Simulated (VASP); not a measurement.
Here is a VASP 6.6.1 calculation.

File INCAR:

```
ALGO = Normal ; EDIFF = 1E-6
ENCUT = 600 ; GGA = PE
GGA_COMPAT = False ; ISIF = 2
ISMEAR = 0 ; LASPH = True
LCHARG = False ; LREAL = False
LWAVE = False ; NBANDS = 22
NELM = 120 ; PREC = Accurate
SIGMA = 0.1
```

Contents of KPOINTS:

```
k-points
0
Gamma
  6 6 2
```

Contents of POSCAR:

```
Ba2AlO
1.0
    3.4496755714      0.0000000000      0.0000000000
    0.0000000000      3.4496755714      0.0000000000
    0.0000000000      0.0000000000      8.6598532567
Ba Al O
2 1 1
Direct
    0.0000000000      0.0000000000      0.6870661007
    0.0000000000      0.0000000000      0.3129338993
    0.5000000000      0.5000000000      0.0000000000
    0.5000000000      0.5000000000      0.5000000000
```

Potentials or basis: VASP PAW PBE potentials, release 64 (Ba_sv, Al, O).

The run is started by

```sh
$ cat potpaw_PBE.64/Ba_sv/POTCAR potpaw_PBE.64/Al/POTCAR potpaw_PBE.64/O/POTCAR > POTCAR
$ mpirun -np 1 vasp_std > vasp.out
```

(1) What does it give for the pressure?

(2) Estimate the largest force.

Answers

(1) 1.3 GPa.

(2) 0.132 eV/Å.

Caveat: the k points lie up to 0.36 Å⁻¹ apart; an odd number of electrons without spin polarisation forces a metal; a magnetic or distorted state may lie lower.

The PBE single point behind this (4 atoms in its input) took 46 s of wall time on one MPI rank of Intel Xeon 6975P-C. The host was shared, so the time is rough.
